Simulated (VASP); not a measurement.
Ni: single point with r2SCAN

Ni:

```
Ni
1.0
     0.00000    1.73306    1.73306
     1.73306    0.00000    1.73306
     1.73306    1.73306    0.00000
Ni
1
Direct
  0.00000 0.00000 0.00000
```

| Property | Result |
| --- | --- |
| Program | VASP 6.6.1 |
| Task | single point |
| Functional | r2SCAN |
| Potentials or basis | VASP PAW PBE potentials, release 64 (Ni) |
| Cutoff | 520 eV |
| k mesh | 15 × 15 × 15 |
| Occupations | gaussian, width 0.3 eV |
| Spin | no spin polarisation |

| Item | Value |
| --- | --- |
| Pressure | 0.8 GPa |
| Band gap on the k mesh | zero (bands 5 and 6 overlap by 1.11 eV) |

Levels at points of the mesh, in eV from the Fermi level:
| k point | band 2 | band 3 | band 4 | band 5 | band 6 | band 7 | band 8 | band 9 |
| --- | --- | --- | --- | --- | --- | --- | --- | --- |
| (0.00, 0.00, 0.00) | -2.03 | -2.03 | -2.03 | -0.91 | -0.91 | 25.12 | 29.79 | 29.79 |

Run time: 32 s on 1 thread of Intel(R) Xeon(R) 6975P-C (Granite Rapids) (shared host), peak memory 0.12 GiB.

Caveat: so wide a smearing shifts energies and pressures; the PAW data sets were made with another functional, which shifts forces and pressure a little; the run has no spin polarisation. Spin polarisation is off, so any magnetic state and its effect on volume and gap are missing.
